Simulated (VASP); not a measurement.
# InP (Fm-3m) in VASP: a series of runs, part 2 of 2

VASP 6.6.1.

## Step 4: Vibrations by perturbation theory, PBE

This run uses another cell than the first one, of 21.26 Å³/atom.

The input, INCAR:

```
SYSTEM = InP
ALGO = Normal
EDIFF = 1E-8
ENCUT = 520
GGA = PE
IBRION = 8
ISIF = 2
ISMEAR = 0
LASPH = .True.
LCHARG = .False.
LREAL = .False.
LWAVE = .False.
NELM = 60
NSW = 1
PREC = Accurate
SIGMA = 0.15
```

The input, KPOINTS:

```
k-points
0
Gamma
  18 18 18
  0 0 0
```

The input, POSCAR:

```
InP
1.0
    0.0000000000      2.7701604146      2.7701604146
    2.7701604146      0.0000000000      2.7701604146
    2.7701604146      2.7701604146      0.0000000000
In P
1 1
Direct
    0.0000000000      0.0000000000      0.0000000000
    0.5000000000      0.5000000000      0.5000000000
```

Potentials or basis: VASP PAW PBE potentials, release 64 (In_d, P).

Started as:

```sh
cat potpaw_PBE.64/In_d/POTCAR potpaw_PBE.64/P/POTCAR > POTCAR
mpirun -np 1 vasp_std > vasp.out
```

OUTCAR:

```text
SYSTEM = InP
   EDIFF = 1E-8
   ENCUT = 520
   GGA = PE
   IBRION = 8
   ISIF = 2
   ISMEAR = 0
   LASPH = .True.
   LREAL = .False.
   NELM = 60
   NSW = 1
   PREC = Accurate

 ion  position               nearest neighbor table
   1  0.000  0.000  0.000-   2 2.77   2 2.77   2 2.77   2 2.77   2 2.77   2 2.77
   2  0.500  0.500  0.500-   1 2.77   1 2.77   1 2.77   1 2.77   1 2.77   1 2.77

  LATTYP: Found a face centered cubic cell.
 ALAT       =     5.5403208292

  Lattice vectors:

 A1 = (   0.0000000000,   2.7701604146,   2.7701604146)
 A2 = (   2.7701604146,   0.0000000000,   2.7701604146)
 A3 = (   2.7701604146,   2.7701604146,   0.0000000000)

Analysis of symmetry for initial positions (statically):
=====================================================================
 Subroutine PRICEL returns:
 Original cell was already a primitive cell.

[... 613 lines left out ...]

------------------------ aborting loop because EDIFF is reached ----------------------------------------

 INTERNAL STRAIN TENSOR  FOR ION    2  DIRECTION 1   (eV/Angst):
 -----------------------------------------------------------------------------
    -0.04052 -0.00000  0.00000
     0.00000  0.02942 -0.00000
     0.00000 -0.00000  0.02942

 INTERNAL STRAIN TENSOR FOR ION    2 for displacements in x,y,z  (eV/Angst):
          X           Y           Z          XY          YZ          ZX
  --------------------------------------------------------------------------------
  x     0.00000     0.00000     0.00000     0.00000     0.00000     0.00000
  y     0.00000     0.00000     0.00000     0.00000     0.00000     0.00000
  z     0.00000     0.00000     0.00000     0.00000     0.00000     0.00000

 SECOND DERIVATIVES (NOT SYMMETRIZED)
 ------------------------------------
               1X          1Y          1Z          2X          2Y          2Z
  1X    -2.080298    0.000000    0.000000    2.080298    0.000000    0.000000
  1Y     0.000000   -2.080298    0.000000    0.000000    2.080298    0.000000
  1Z     0.000000    0.000000   -2.080298    0.000000    0.000000    2.080298
  2X     2.063777    0.000000    0.000000   -2.063777    0.000000    0.000000
  2Y     0.000000    2.063777    0.000000    0.000000   -2.063777    0.000000
  2Z     0.000000    0.000000    2.063777    0.000000    0.000000   -2.063777

 Eigenvectors and eigenvalues of the dynamical matrix
 ----------------------------------------------------

   1 f  =    4.551076 THz    28.595254 2PiTHz  151.807556 cm-1    18.821730 meV
             X         Y         Z           dx          dy          dz
      0.000000  0.000000  0.000000    -0.462373    0.000000    0.000000
      2.770160  2.770160  2.770160     0.886685    0.000000    0.000000
[... 21 lines left out ...]
   6 f/i=    0.007439 THz     0.046738 2PiTHz    0.248125 cm-1     0.030764 meV
             X         Y         Z           dx          dy          dz
      0.000000  0.000000  0.000000     0.000000    0.000000    0.886685
      2.770160  2.770160  2.770160     0.000000    0.000000    0.462373

--------------------------------------------------------------------------------------------------------

 ELASTIC MODULI CONTR FROM IONIC RELAXATION (kBar)
 Direction    XX          YY          ZZ          XY          YZ          ZX
 --------------------------------------------------------------------------------
 XX           0.0000      0.0000      0.0000      0.0000      0.0000      0.0000
 YY           0.0000      0.0000      0.0000      0.0000      0.0000      0.0000
 ZZ           0.0000      0.0000      0.0000      0.0000      0.0000      0.0000
 XY           0.0000      0.0000      0.0000      0.0000      0.0000      0.0000
 YZ           0.0000      0.0000      0.0000      0.0000      0.0000      0.0000
 ZX           0.0000      0.0000      0.0000      0.0000      0.0000      0.0000
 --------------------------------------------------------------------------------
```

OSZICAR:

```text
N       E                     dE             d eps       ncg     rms          rms(c)
DAV:   1     0.110000765788E+03    0.11000E+03   -0.87854E+03  5093   0.163E+03
DAV:   2    -0.954007910404E+00   -0.11095E+03   -0.10777E+03  5385   0.335E+02
[... 47 lines left out ...]
RMM:   8    -0.476036027836E-01   -0.72747E-06   -0.86281E-08 22853   0.158E-03    0.528E-04
RMM:   9    -0.476033537462E-01    0.24904E-06    0.19855E-07 24512   0.663E-04    0.354E-04
RMM:  10    -0.476030703843E-01    0.28336E-06   -0.15895E-07 24578   0.229E-04    0.319E-04
RMM:  11    -0.476026811985E-01    0.38919E-06   -0.91093E-08 22501   0.115E-04    0.312E-04
RMM:  12    -0.476027014577E-01   -0.20259E-07   -0.68233E-08 22144   0.527E-05    0.167E-05
RMM:  13    -0.476026996930E-01    0.17647E-08   -0.30277E-08 25228   0.257E-05    0.926E-06
 Linear response finished
```

stdout:

```text
POSCAR found type information on POSCAR InP
 POSCAR found :  2 types and       2 ions
 scaLAPACK will be used
 LDA part: xc-table for (Slater+PW92), standard interpolation
 POSCAR, INCAR and KPOINTS ok, starting setup
 FFT: planning ... GRIDC
 FFT: planning ... GRID_SOFT
 FFT: planning ... GRID
 WAVECAR not read
 entering main loop
 Linear response reoptimize wavefunctions to high precision
 Linear response DOF=           2
 Linear response progress:
 first order change of Fermi-energy  -0.64164E-03
 force on displaced ion       1 direction 1 :  -2.080   0.000   0.000
 Linear response progress:
 first order change of Fermi-energy   0.20750E-02
 force on displaced ion       2 direction 1 :  -2.064   0.000   0.000
 Linear response finished
```

It took 30 min on 1 thread of AMD EPYC 7R13, shared host; peak memory 0.66 GiB.

What came out:

```yaml
Highest_phonon_frequency_at_Γ_LO-TO_splitting_left_out: 152 cm⁻¹
```

Phonon frequencies in cm⁻¹ (negative: imaginary):
| q point | frequencies |
| --- | --- |
| (0.000, 0.000, 0.000) | 0 0 0 152 152 152 |

Caveat: spin-orbit coupling is left out, which moves the levels of the heavy elements.
